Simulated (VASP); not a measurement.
Ga2PN, 4 atoms in the cell. The structure is tetragonal, space group P-4m2 (No. 115). The conventional cell has a = 3.583 Å, b = 3.583 Å, c = 4.995 Å, α = 90.00°, β = 90.00°, γ = 90.00°. Within 2.7 Å of Ga (site symmetry 2mm) lie 2 N at 2.07 Å and 2 P at 2.31 Å. P (site symmetry -4m2) has 4 Ga at 2.31 Å within 3.1 Å. Within 2.7 Å of N (site symmetry -4m2) lie 4 Ga at 2.07 Å. The cell was generated, and may not be a known phase.

```yaml
Program: VASP 6.6.1
Task: single point
Functional: PBE
Potentials_or_basis: VASP PAW PBE potentials, release 64 (Ga_d, P, N)
Cutoff: 600 eV
k_mesh: 4 × 4 × 3
Occupations: gaussian, width 0.15 eV
Spin: no spin polarisation
Dipole_correction: no
Further_INCAR_settings: ALGO = Normal; EDIFF = 1e-06; NBANDS = 26
```

Potentials or basis: VASP PAW PBE potentials, release 64 (Ga_d, P, N).

Run with:

```console
$ cat potpaw_PBE.64/Ga_d/POTCAR potpaw_PBE.64/P/POTCAR potpaw_PBE.64/N/POTCAR > POTCAR
$ mpirun -np 1 vasp_std > vasp.out
```

Hardware: 1 thread of Intel Xeon 8481C, with other jobs on the host.

Problem. How long does it take, and how much memory?

Solution. Wall time 32 s on 1 thread of Intel Xeon 8481C, on a shared host, peak memory 0.19 GiB. Counts: scf iterations 14, k points 12.
